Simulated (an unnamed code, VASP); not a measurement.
# One calculation of Sb5Se, two programs

```
Sb Se
1.0
     6.42483    0.00000    0.00000
    -3.21241    5.56406    0.00000
     0.00000    0.00000    5.36631
Sb Se
5 1
Direct
  0.33333 0.66667 0.00000
  0.66667 0.33333 0.00000
  0.50000 0.00000 0.50000
  0.50000 0.50000 0.50000
  0.00000 0.50000 0.50000
  0.00000 0.00000 0.00000
```

Change from the starting cell: species swapped into the YRh5 type (P6/mmm, No. 191).

Alike in both runs: task relaxation of cell and atoms; functional PBE; k mesh 6 × 6 × 8; occupations gaussian, width 0.1 eV; no spin polarisation.

|  | VASP | unnamed code |
| --- | --- | --- |
| version | VASP 6.6.1 | unnamed code |
| potentials or method | VASP PAW PBE potentials, release 64 (Sb, Se) | scalar-relativistic, plane waves, PAW |
| plane-wave cutoff (eV) | 600 | 420 |
| valence electrons in the cell | 31 | 91 |

The unnamed code gave:

| Item | Value |
| --- | --- |
| gap on the k mesh at the Fermi level, each at its own relaxed structure (eV) | none |
| relaxed volume (Å³/atom) | 29.29 |
| relaxed length of the cell vector where the two differ most in proportion (Å) | 5.632 |

Problem. What did VASP give for the same quantities?

Solution. gap on the k mesh at the Fermi level, each at its own relaxed structure (eV): none; relaxed volume (Å³/atom): 29.25; relaxed length of the cell vector where the two differ most in proportion (Å): 5.624.

A gap of «none» marks a metal or a gap that the smearing closes. VASP's potentials hold 31 valence electrons a cell and the unnamed code's 91, so a difference there can come from the potentials and not from the codes.

Neither program's run includes spin-orbit coupling.

Time and hardware:

- unnamed code: 88 s of wall time on 1 thread of an Intel Xeon Platinum 8488C (Sapphire Rapids), started by `dft run input.yaml --threads 1 --pin off --max-ram 2560MiB --backend cpu --events-out ev --progress --plain --runs-dir out`.

Each run was timed once on a shared host, so it is rough. The unnamed code's time covers its whole relaxation, of 6 steps. The unnamed code was a development build.
